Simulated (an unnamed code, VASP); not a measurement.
**Two plane-wave programs on La3LuO2**

INCAR

```
SYSTEM = La3LuO2
PREC = Accurate
ENCUT = 600
EDIFF = 1E-7
ISMEAR = 0
SIGMA = 0.1
LREAL = .FALSE.
LASPH = .TRUE.
NELM = 80
ALGO = Normal
ISIF = 3
LWAVE = .FALSE.
LCHARG = .FALSE.
GGA = PE
IBRION = 2
NSW = 100
EDIFFG = -0.01
```

Contents of KPOINTS:

```
regular mesh
0
G
  8 8 4
  0 0 0
```

The input POSCAR:

```
La3LuO2
1.0
    4.3938817266      0.0000000000      0.0000000000
    0.0000000000      4.3938817266      0.0000000000
    0.0000000000      0.0000000000      9.2592993962
La Lu O
3 1 2
Direct
    0.5000000000      0.0000000000      0.9334123026
    0.0000000000      0.5000000000      0.9334123026
    0.0000000000      0.0000000000      0.3454580990
    0.5000000000      0.5000000000      0.5761627450
    0.5000000000      0.5000000000      0.3642025790
    0.0000000000      0.0000000000      0.8473520017
```

Input for the unnamed code:

```yaml
crystal:
  lattice:
    - [4.3938817266, 0.0, 0.0]
    - [0.0, 4.3938817266, 0.0]
    - [0.0, 0.0, 9.2592993962]
  atoms:
    - { symbol: La, position: [0.5, 0.0, 0.9334123026] }
    - { symbol: La, position: [0.0, 0.5, 0.9334123026] }
    - { symbol: La, position: [0.0, 0.0, 0.345458099] }
    - { symbol: Lu, position: [0.5, 0.5, 0.576162745] }
    - { symbol: O, position: [0.5, 0.5, 0.364202579] }
    - { symbol: O, position: [0.0, 0.0, 0.8473520017] }
basis:
  ecutwfc: 420
kpoints:
  mp_grid: { grid: [8, 8, 4] }
hamiltonian:
  xc: pbe
scf:
  occupations: { method: gaussian, width: 0.1 }
output:
  forces: true
  stress: true
  eigenvalues: true
relax:
  adjacent_minimum: "off"
  f_tol: 0.01
  max_steps: 80
  cell: { stress_tol: 0.05 }
```

Alike in both runs: task relaxation of cell and atoms; functional PBE; k mesh 8 × 8 × 4; occupations gaussian, width 0.1 eV; no spin polarisation.

|  | VASP | unnamed code |
| --- | --- | --- |
| version | VASP 6.6.1 | unnamed code |
| potentials or method | VASP PAW PBE potentials, release 64 (La, Lu, O) | scalar-relativistic, plane waves, PAW |
| plane-wave cutoff (eV) | 600 | 420 |
| valence electrons in the cell | 70 | 70 |

The unnamed code gave:

- gap on the k mesh at the Fermi level, each at its own relaxed structure (eV): none
- relaxed volume (Å³/atom): 29.99
- relaxed length of the cell vector where the two differ most in proportion (Å): 9.218

What did VASP give for the same quantities?

gap on the k mesh at the Fermi level, each at its own relaxed structure (eV): none; relaxed volume (Å³/atom): 29.88; relaxed length of the cell vector where the two differ most in proportion (Å): 9.203.

A gap of «none» marks a metal or a gap that the smearing closes.

Neither program's run includes spin-orbit coupling.

Cost of the runs:

|  | unnamed code | VASP |
| --- | --- | --- |
| wall time | 15 min | not given |
| run on | 1 thread | 1 core |
| processor | AMD EPYC (Zen 3) | Intel Xeon Platinum 8559C (Emerald Rapids) |
| launch command | `dft run input.yaml --threads 1 --pin off --max-ram 2560MiB --backend cpu --events-out ev --progress --plain --runs-dir out` | `mpirun -np 1 vasp_std > vasp.out` |

Each time is that of a single run on a shared host, so it is rough. The unnamed code's time covers its whole relaxation, of 7 steps. The unnamed code was a development build.
